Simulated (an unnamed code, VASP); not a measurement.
**SnSe2 in VASP and in the unnamed code**

```
Sn Se
1.0
     3.81100    0.00000    0.00000
    -1.90550    3.30042    0.00000
     0.00000    0.00000    6.13700
Sn Se
1 2
Direct
  0.00000 0.00000 0.00000
  0.17589 0.66667 0.20112
  0.66667 0.33333 0.75000
```

Alike in both runs: task single point; functional PBE; k mesh 12 × 12 × 6; occupations gaussian, width 0.05 eV; no spin polarisation.

|  | VASP | unnamed code |
| --- | --- | --- |
| version | VASP 6.6.1 | unnamed code |
| potentials or method | VASP PAW PBE potentials, release 64 (Sn_d, Se) | scalar-relativistic, plane waves, PAW |
| plane-wave cutoff (eV) | 520 | 420 |
| valence electrons in the cell | 26 | 46 |

```tsv
	VASP	unnamed code	unnamed code less VASP
gap on the k mesh at the Fermi level (eV)	0.18	0.18	+0.008
least direct gap on the mesh (eV)	0.72	0.73	+0.010
pressure (GPa)	21.9	21.9	-0.02
traceless stress, the component that is largest in VASP (GPa)	17.07	17.19	+0.115
rms of the force components (eV/Å)	4.957	4.985	+0.0272
```

Atom by atom the forces differ by 0.031 eV/Å (rms over components). VASP's potentials hold 26 valence electrons a cell and the unnamed code's 46, so a difference there can come from the potentials and not from the codes.

Time and hardware:

- unnamed code: 36 s of wall time on 1 thread of an Intel Xeon 6975P-C (Granite Rapids), started by `dft run input.yaml --threads 1 --pin off --max-ram 2560MiB --backend cpu --events-out ev --progress --plain --runs-dir out`.

Each time is that of a single run on a host shared with other jobs, which can slow it. A time includes anything else that the run computed. The unnamed code was a development build. These times show the scale of the cost.
